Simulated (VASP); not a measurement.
A run of VASP 6.6.1 is set up as follows.

INCAR

```
SYSTEM = CdSe
PREC = Accurate
ENCUT = 500
EDIFF = 1E-6
ISMEAR = 0
SIGMA = 0.02
LREAL = .FALSE.
LASPH = .TRUE.
NELM = 120
ALGO = Normal
ISIF = 2
LWAVE = .FALSE.
LCHARG = .TRUE.
GGA = PE
LELF = .TRUE.
LVHAR = .TRUE.
NBANDS = 16
GGA_COMPAT = .FALSE.
```

File KPOINTS:

```
regular mesh
0
G
  10 10 10
  0 0 0
```

File POSCAR:

```
CdSe
1.0
    0.0000000000      3.0984146294      3.0984146294
    3.0984146294      0.0000000000      3.0984146294
    3.0984146294      3.0984146294      0.0000000000
Cd Se
1 1
Direct
    0.0000000000      0.0000000000      0.0000000000
    0.2500000000      0.2500000000      0.2500000000
```

Potentials or basis: VASP PAW PBE potentials, release 64 (Cd, Se).

The run is started by

```bash
$ cat potpaw_PBE.64/Cd/POTCAR potpaw_PBE.64/Se/POTCAR > POTCAR
$ mpirun -np 1 vasp_std > vasp.out
```

Problem. What does it give for the band gap on the k mesh?

Solution. 0.49 eV.

Problem. Estimate the pressure.

Solution. 0.2 GPa.

Caveat: semilocal functionals underestimate gaps, and a narrow one can read as zero.

Run time: the PBE single point behind this (2 atoms in its input) took 35 s (wall time) on one MPI rank of Intel Xeon 8481C. The host was shared with other jobs.
